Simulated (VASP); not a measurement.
# CuO (C2/c) in VASP: notebook

CuO is run at these levels: LDA+U; tasks: single point.

All numbers are computed with VASP 6.6.1; they aren't measurements. Logs are shortened: lines on timing, memory, paths and dates and some standing lists are left out, and cuts for length are marked.

## Step 1: The cell of the first run

Symmetry: C2/c, No. 15, monoclinic system. Conventional cell: a = 4.684 Å, b = 3.423 Å, c = 5.129 Å, α = 90.00°, β = 99.54°, γ = 90.00°. Cu (site symmetry -1) has 4 O at 1.95 to 1.96 Å within 2.6 Å. O (site symmetry 2) has 6 Cu at 1.95 to 2.78 Å and 6 O at 2.62 to 2.90 Å within 3.0 Å.

## Step 2: Single point, LDA+U, collinear spin, ferromagnetic start

Input file INCAR:

```
ALGO = Normal
EDIFF = 1E-6
ENCUT = 600
GGA = CA
GGA_COMPAT = False
ISIF = 2
ISMEAR = 0
ISPIN = 2
LASPH = True
LCHARG = False
LDAU = True
LDAUJ = 0 0
LDAUL = 2 -1
LDAUPRINT = 1
LDAUTYPE = 2
LDAUU = 4 0
LMAXMIX = 4
LORBIT = 11
LREAL = False
LWAVE = False
MAGMOM = 0.66 0.66 0.4 0.4
NBANDS = 29
NELM = 200
NUPDOWN = 2.0
PREC = Accurate
SIGMA = 0.05
```

Input file KPOINTS:

```
k-points
0
Gamma
  7 7 4
```

Input file POSCAR:

```
CuO
1.0
    2.3418496200     -1.7112997200      0.0000000000
    2.3418496200      1.7112997200      0.0000000000
   -0.8500298600      0.0000000000      5.0578691900
Cu O
2 2
Direct
    0.0000000000      0.5000000000      0.0000000000
    0.5000000000      0.0000000000      0.5000000000
    0.5816000000      0.4184000000      0.2500000000
    0.4184000000      0.5816000000      0.7500000000
```

Potentials or basis: VASP PAW LDA potentials, release 64 (Cu, O).

Launch:

```sh
> cat potpaw_LDA.64/Cu/POTCAR potpaw_LDA.64/O/POTCAR > POTCAR
> mpirun -np 1 vasp_std > vasp.out
```

OUTCAR:

```text
EDIFF = 1E-6
   ENCUT = 600
   GGA = CA
   ISIF = 2
   ISMEAR = 0
   ISPIN = 2
   LASPH = True
   LORBIT = 11
   LREAL = False
   NELM = 200
   NUPDOWN = 2.0
   PREC = Accurate

 ion  position               nearest neighbor table
   1  0.000  0.500  0.000-   3 1.95   4 1.95   4 1.96   3 1.96
   2  0.500  0.000  0.500-   4 1.95   3 1.95   4 1.96   3 1.96
   3  0.582  0.418  0.250-   2 1.95   1 1.95   2 1.96   1 1.96
   4  0.418  0.582  0.750-   1 1.95   2 1.95   2 1.96   1 1.96

  LATTYP: Found a base centered monoclinic cell.
 ALAT       =     4.6836992400
 B/A-ratio  =     0.7307470580
 C/A-ratio  =     1.0950319264
 COS(beta)  =    -0.1657365907

  Lattice vectors:

 A1 = (   2.3418496200,  -1.7112997200,   0.0000000000)
 A2 = (   2.3418496200,   1.7112997200,   0.0000000000)
 A3 = (  -0.8500298600,   0.0000000000,   5.0578691900)

Analysis of symmetry for initial positions (statically):
=====================================================================
 Subroutine PRICEL returns:
 Original cell was already a primitive cell.

 Routine SETGRP: Setting up the symmetry group for a
 base centered monoclinic supercell.

 Subroutine GETGRP returns: Found  4 space group operations
 (whereof  2 operations were pure point group operations)
 out of a pool of  4 trial point group operations.

The static configuration has the point symmetry S_2 .
 The point group associated with its full space group is C_2h.

Analysis of symmetry for dynamics (positions and initial velocities):
=====================================================================
 Subroutine PRICEL returns:
 Original cell was already a primitive cell.

 Routine SETGRP: Setting up the symmetry group for a
 base centered monoclinic supercell.

 Subroutine GETGRP returns: Found  4 space group operations
[... 222 lines left out ...]
  o =  0.9573  v =  0.8623  0.1634  0.4345 -0.1905  0.0682  0.0000  0.0000  0.0000  0.0000  0.0000      0.0000  0.0000  0.0000  0.0000  0.0000  0.0000  0.0000  0.0000  0.0000  0.0000
  o =  0.9625  v =  0.0000  0.0000  0.0000  0.0000  0.0000 -0.1052  0.0011  0.1196  0.3222  0.9332      0.0000  0.0000  0.0000  0.0000  0.0000  0.0000  0.0000  0.0000  0.0000  0.0000
  o =  0.9645  v =  0.0000  0.0000  0.0000  0.0000  0.0000  0.1510 -0.7902  0.3247  0.4623 -0.1833      0.0000  0.0000  0.0000  0.0000  0.0000  0.0000  0.0000  0.0000  0.0000  0.0000
  o =  0.9716  v = -0.0626  0.6904 -0.3482 -0.5770 -0.2552  0.0000  0.0000  0.0000  0.0000  0.0000      0.0000  0.0000  0.0000  0.0000  0.0000  0.0000  0.0000  0.0000  0.0000  0.0000
  o =  0.9724  v =  0.1349 -0.3761 -0.0072 -0.0556 -0.9150  0.0000  0.0000  0.0000  0.0000  0.0000      0.0000  0.0000  0.0000  0.0000  0.0000  0.0000  0.0000  0.0000  0.0000  0.0000
  o =  0.9729  v =  0.0000  0.0000  0.0000  0.0000  0.0000 -0.4802  0.2058  0.8351 -0.1249 -0.1183      0.0000  0.0000  0.0000  0.0000  0.0000  0.0000  0.0000  0.0000  0.0000  0.0000
  o =  0.9781  v =  0.4768 -0.1962 -0.8306  0.1491  0.1484  0.0000  0.0000  0.0000  0.0000  0.0000      0.0000  0.0000  0.0000  0.0000  0.0000  0.0000  0.0000  0.0000  0.0000  0.0000
  o =  1.0276  v = -0.0829 -0.5627 -0.0067 -0.7781  0.2664  0.0000  0.0000  0.0000  0.0000  0.0000      0.0000  0.0000  0.0000  0.0000  0.0000  0.0000  0.0000  0.0000  0.0000  0.0000

 number of electron      33.9999983 magnetization       2.0000028

 Free energy of the ion-electron system (eV)
  ---------------------------------------------------
  ext. energy  EPLUGINS =         0.00000000
  ---------------------------------------------------
  free energy    TOTEN  =       -20.52312902 eV

  energy without entropy =      -20.52312902  energy(sigma->0) =      -20.52312902

 E-fermi :   4.0751     XC(G=0): -12.4012

 val. band max:        5.1537327156   @ k =   0.4286   0.4286  -0.0000
 cond. band min:       4.7761575466   @ k =  -0.4286   0.4286   0.0000
 fundamental gap:     -0.3775751690
 Fermi energy:         5.4702996159

 spin component 1

 k-point     1 :       0.0000    0.0000    0.0000
  band No.  band energies     occupation
      1     -14.2935      1.00000
      2     -12.8741      1.00000
      3      -3.2475      1.00000
      4      -1.8972      1.00000
      5      -1.4913      1.00000
      6       0.1167      1.00000
[... 1529 lines left out ...]
     28      23.3877      0.00000
     29      25.2122      0.00000

 [... further k-points ...]

------------------------ aborting loop because EDIFF is reached ----------------------------------------

  FORCE on cell =-STRESS in cart. coord.  units (eV):
  Direction    XX          YY          ZZ          XY          YZ          ZX
  --------------------------------------------------------------------------------------
  -------------------------------------------------------------------------------------
  Total       -3.1115356     -1.8436024     -3.1752489      0.0000000      0.0000000      0.4757378
  in kB     -122.9709925    -72.8610076   -125.4890060      0.0000000      0.0000000     18.8016339
  external PRESSURE =    -107.1070020 kB  Pullay stress =       0.0000000 kB

 VOLUME and BASIS-vectors are now :
 -----------------------------------------------------------------------------
  energy-cutoff  :      600.00
  volume of cell :       40.54
      direct lattice vectors                 reciprocal lattice vectors
     2.341849620 -1.711299720  0.000000000     0.213506451 -0.292175587  0.035882078
     2.341849620  1.711299720  0.000000000     0.213506451  0.292175587  0.035882078
    -0.850029860  0.000000000  5.057869190     0.000000000  0.000000000  0.197711717

 POSITION                                       TOTAL-FORCE (eV/Angst)
 -----------------------------------------------------------------------------------
      1.17092      0.85565      0.00000         0.000000      0.000000      0.000000
      0.74591     -0.85565      2.52893         0.000000      0.000000      0.000000
      2.12934     -0.27928      1.26447         0.000000      0.276721      0.000000
      1.70433      0.27928      3.79340        -0.000000     -0.276721      0.000000
 -----------------------------------------------------------------------------------
    total drift:                                0.000000     -0.000000     -0.000000

  FREE ENERGIE OF THE ION-ELECTRON SYSTEM (eV)
  ---------------------------------------------------
  free  energy   TOTEN  =       -20.5231290227 eV

  energy  without entropy=      -20.5231290227  energy(sigma->0) =      -20.52312902

 total charge

# of ion       s       p       d       tot
------------------------------------------
    1        0.381   0.395   9.166   9.942
    2        0.381   0.395   9.166   9.942
    3        1.542   3.407   0.000   4.949
    4        1.542   3.407   0.000   4.949
--------------------------------------------------
tot          3.847   7.604  18.331  29.782

 magnetization (x)

# of ion       s       p       d       tot
------------------------------------------
    1       -0.003   0.004   0.627   0.629
    2       -0.003   0.004   0.627   0.629
    3        0.020   0.304   0.000   0.325
    4        0.020   0.304   0.000   0.325
--------------------------------------------------
tot          0.036   0.617   1.255   1.908
```

OSZICAR:

```text
N       E                     dE             d eps       ncg     rms          rms(c)
DAV:   1     0.312308590862E+03    0.31231E+03   -0.17091E+04  7848   0.211E+03
DAV:   2     0.189419862541E+02   -0.29337E+03   -0.26480E+03  7031   0.403E+02
DAV:   3    -0.230518084398E+02   -0.41994E+02   -0.39392E+02  7790   0.151E+02
DAV:   4    -0.244096708724E+02   -0.13579E+01   -0.13489E+01  8539   0.303E+01
DAV:   5    -0.244314562790E+02   -0.21785E-01   -0.21784E-01  8203   0.367E+00    0.160E+01
DAV:   6    -0.207968394965E+02    0.36346E+01   -0.18307E+01  9834   0.132E+02    0.962E+00
DAV:   7    -0.204915130799E+02    0.30533E+00   -0.45602E+00  9280   0.688E+01    0.271E+00
DAV:   8    -0.205522963980E+02   -0.60783E-01   -0.71071E-01 10735   0.116E+01    0.187E+00
DAV:   9    -0.205215845609E+02    0.30712E-01   -0.67799E-02 10538   0.126E+01    0.969E-01
DAV:  10    -0.205227297096E+02   -0.11451E-02   -0.16673E-02 10765   0.367E+00    0.132E-01
DAV:  11    -0.205230485336E+02   -0.31882E-03   -0.28486E-03 11230   0.139E+00    0.654E-02
DAV:  12    -0.205231375622E+02   -0.89029E-04   -0.37950E-04 10547   0.294E-01    0.555E-02
DAV:  13    -0.205231303791E+02    0.71832E-05   -0.85754E-05 11107   0.187E-01    0.225E-02
DAV:  14    -0.205231288167E+02    0.15623E-05   -0.16388E-05 10981   0.715E-02    0.110E-02
DAV:  15    -0.205231290227E+02   -0.20595E-06   -0.22426E-06  6352   0.367E-02
   1 F= -.20523129E+02 E0= -.20523129E+02  d E =-.367129E-19  mag=     2.0000
```

Wall time 4.7 min (1 thread of Oxide Virtual Turin-like, shared host); peak memory 0.2 GiB.

What came out:

```
Free energy                                           : -20.5231 eV
Pressure                                              : -10.7 GPa
Largest force                                         : 0.277 eV/Å
Net moment                                            : 2.00 μB per cell
Site moments                                          : Cu +0.63; O +0.33 μB
Valence electrons inside the program's atomic spheres : Cu 9.94; O 4.95
```

Forces on the atoms (eV/Å):
```
Cu   0.000  0.000  0.000
Cu   0.000  0.000  0.000
O    0.000  0.277  0.000
O    0.000 -0.277  0.000
```

Eigenvalues of the final occupation matrices:
| site | spin | trace | eigenvalues |
| --- | --- | --- | --- |
| site 1 d | 1 | 4.91 | 0.96 0.97 0.97 0.98 1.03 |
| site 1 d | 2 | 4.28 | 0.43 0.95 0.96 0.96 0.97 |
| site 2 d | 1 | 4.91 | 0.96 0.97 0.97 0.98 1.03 |
| site 2 d | 2 | 4.28 | 0.43 0.95 0.96 0.96 0.97 |

Caveat: the stress differs along the axes, from -13 to -7 GPa; the total moment is fixed, so each spin has its own Fermi level and the state may be an excited one.

(Continued in part 2 of 2.)
